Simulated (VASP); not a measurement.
Write the native input for VASP 6.6.1 that does the following.

```yaml
Task: relaxation of cell and atoms
Functional: PBE
Potentials_or_basis: VASP PAW PBE potentials, release 64 (Si, C)
Cutoff: 600 eV
k_mesh: 4 × 4 × 4
Occupations: gaussian, width 0.2 eV
Spin: no spin polarisation
Dipole_correction: no
Further_INCAR_settings: ALGO = Normal; EDIFF = 1e-07; IBRION = 2; EDIFFG = -0.08; NSW = 36; ISIF = 3
```

The structure of Si4C3 lies in POSCAR:

```
Si4C3
1.0
   -3.0496596300      3.0496596300      3.0496596300
    3.0496596300     -3.0496596300      3.0496596300
    3.0496596300      3.0496596300     -3.0496596300
Si C
4 3
Direct
    0.5000000000      0.5000000000      0.5000000000
    0.0000000000      0.0000000000      0.5000000000
    0.0000000000      0.5000000000      0.0000000000
    0.5000000000      0.0000000000      0.0000000000
    0.0000000000      0.5000000000      0.5000000000
    0.5000000000      0.0000000000      0.5000000000
    0.5000000000      0.5000000000      0.0000000000
```

The cell was generated, and may not be a known phase.

One way to write it, as run:

INCAR

```
PREC = Accurate
ENCUT = 600
EDIFF = 1E-7
ISMEAR = 0
SIGMA = 0.2
LREAL = False
LASPH = True
NELM = 120
ALGO = Normal
ISIF = 3
LWAVE = False
LCHARG = False
GGA = PE
IBRION = 2
NSW = 36
EDIFFG = -0.08
GGA_COMPAT = False
NELMIN = 4
```

KPOINTS

```
regular mesh
0
Gamma
  4 4 4
```

Potentials or basis: VASP PAW PBE potentials, release 64 (Si, C).

Launch:

```console
$ cat potpaw_PBE.64/Si/POTCAR potpaw_PBE.64/C/POTCAR > POTCAR
$ mpirun -np 1 vasp_std > vasp.out
```

Results of the run:

The relaxed volume is 10.48 Å³/atom and the relaxed cell is a = 4.568 Å, b = 4.568 Å, c = 4.568 Å, α = 109.47°, β = 109.47°, γ = 109.47°. The space group after relaxing (to 0.1 Å) is Im-3m (No. 229) and the energy gained by relaxing is 572.1 meV/atom. The ionic steps are 3. The pressure after relaxing is 0.0 GPa and the band gap on the k mesh is zero (bands 14 and 15 overlap by 2.29 eV).

Caveat: the k points lie up to 0.42 Å⁻¹ apart in the final cell, too coarse for converged energies and pressures of a metal; the volume moved by over 15 % at a fixed basis, so the end points are rough.

It took 67 s on 1 thread of Intel Xeon 8481C (shared host), peak memory 0.26 GiB.
